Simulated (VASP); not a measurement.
Here is a VASP 6.6.1 calculation.

The input INCAR:

```
SYSTEM = Mg3Sb2
  PREC = Accurate
  ENCUT = 600
  EDIFF = 1E-6
  ISMEAR = 0
  SIGMA = 0.01
  LREAL = .FALSE.
  LASPH = .TRUE.
  NELM = 120
  ALGO = Normal
  ISIF = 2
  LWAVE = .FALSE.
  LCHARG = .FALSE.
  GGA = PE
  NBANDS = 16
  GGA_COMPAT = .FALSE.
```

File KPOINTS:

```
regular mesh
0
G
  3 3 2
  0 0 0
```

File POSCAR:

```
Mg3Sb2
1.0
    4.5820000000      0.0000000000      0.0000000000
   -2.2910000000      3.9681284000      0.0000000000
    0.0000000000      0.0000000000      7.2440000000
Mg Sb
3 2
Direct
    0.3333333300      0.6666666700      0.6300000000
    0.6666666700      0.3333333300      0.3700000000
    0.0000000000      0.0000000000      0.0000000000
    0.3333333300      0.6666666700      0.2350000000
    0.6666666700      0.3333333300      0.7650000000
```

Potentials or basis: VASP PAW PBE potentials, release 64 (Mg, Sb).

Launch:

```bash
$ cat potpaw_PBE.64/Mg/POTCAR potpaw_PBE.64/Sb/POTCAR > POTCAR
$ mpirun -np 1 vasp_std > vasp.out
```

Problem. What does it give for the largest force?

Solution. 0.407 eV/Å.

Problem. What does it give for the band gap on the k mesh?

Solution. 0.22 eV, indirect (least direct gap 1.15 eV).

Problem. Predict the pressure.

Solution. 1.2 GPa.

Forces on the atoms (eV/Å):
```
Mg   0.000  0.000  0.159
Mg   0.000  0.000 -0.159
Mg   0.000  0.000  0.000
Sb   0.000  0.000 -0.407
Sb   0.000  0.000  0.407
```

Caveat: the k points lie up to 0.53 Å⁻¹ apart; spin-orbit coupling is left out, which moves the levels of the heavy elements. A k mesh can miss the band edges.

Timing: the PBE single point behind this (5 atoms in its input) took 22 s of wall time on one MPI rank of Intel Xeon Platinum 8488C (Sapphire Rapids). The host was shared with other jobs.
